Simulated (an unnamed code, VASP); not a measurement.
# One calculation of SiNi, two programs

INCAR

```
  ALGO = Normal
  EDIFF = 1E-6
  ENCUT = 520
  GGA = PS
  ISIF = 2
  ISMEAR = -1
  ISPIN = 2
  LASPH = T
  LCHARG = F
  LMAXMIX = 4
  LORBIT = 11
  LREAL = F
  LWAVE = F
  MAGMOM = 1 1 0 0
  NBANDS = 26
  NELM = 150
  PREC = Accurate
  SIGMA = 0.05
```

Contents of KPOINTS:

```
k-points
0
Gamma
  9 8 6
```

File POSCAR:

```
SiNi
1.0
    2.9427706600      0.0000000000      0.0000000000
    0.0000000000      3.2803255400      0.0000000000
    0.0000000000      0.0000000000      4.6774467600
Ni Si
2 2
Direct
    0.4923060000      0.4990710000      0.3386270000
   -0.0030320000     -0.0088980000      0.6541060000
    0.5011560000      0.5092570000      0.8448520000
   -0.0077360000      0.0014570000      0.1542780000
```

The input input.yaml:

```yaml
crystal:
  lattice:
    - [2.94277066, 0.0, 0.0]
    - [0.0, 3.28032554, 0.0]
    - [0.0, 0.0, 4.67744676]
  atoms:
    - { symbol: Ni, position: [0.492306, 0.499071, 0.338627], spin: 1.0 }
    - { symbol: Ni, position: [-0.003032, -0.008898, 0.654106], spin: 1.0 }
    - { symbol: Si, position: [0.501156, 0.509257, 0.844852] }
    - { symbol: Si, position: [-0.007736, 0.001457, 0.154278] }
kpoints:
  mp_grid: { grid: [9, 8, 6] }
scf:
  occupations: { method: fermi_dirac, width: 0.05 }
hamiltonian:
  xc: pbesol
  pseudopotentials: { kind: all_electron, lapw: { basis_error: 0.001 } }
magnetization:
  spin_polarized: true
output:
  forces: true
  stress: true
  eigenvalues: true
  populations: true
```

Change from the starting cell: atoms moved at random, drawn with an rms of 0.05 Å.

Alike in both runs: task single point; functional PBEsol; k mesh 9 × 8 × 6; occupations fermi-dirac, width 0.05 eV; collinear spin.

```csv
,VASP,unnamed code
version,VASP 6.6.1,unnamed code
potentials or method,"VASP PAW PBE potentials, release 64 (Ni, Si), cutoff 520 eV","all-electron LAPW, scalar-relativistic"
```

VASP gave:

* gap on the k mesh at the Fermi level (eV): none
* pressure (GPa): 0.5
* traceless stress, the component that is largest in VASP (GPa): -0.56
* rms of the force components (eV/Å): 0.211
* net moment per atom (μB): 0.00

Problem. Which values does the unnamed code return?

Solution. gap on the k mesh at the Fermi level (eV): none; pressure (GPa): 0.3; traceless stress, the component that is largest in VASP (GPa): -0.78; rms of the force components (eV/Å): 0.208; net moment per atom (μB): 0.00.

VASP's potentials were made for PBE, not for PBEsol. Atom by atom the forces differ by 0.005 eV/Å (rms over components). A gap of «none» marks a metal or a gap that the smearing closes. The unnamed code ran all-electron here, and VASP with PAW potentials.

Run times:

- unnamed code: 112 s of wall time on 4 threads of an Intel Xeon Platinum 8375C (Ice Lake), started by `dft run input.yaml --threads 4 --pin off --max-ram 12288MiB --backend cpu --events-out ev --progress --plain --runs-dir out`.

Each run was timed once on a shared host, so it is rough. A run may also have computed things that aren't shown. The unnamed code was a development build. These times show the scale of the cost.
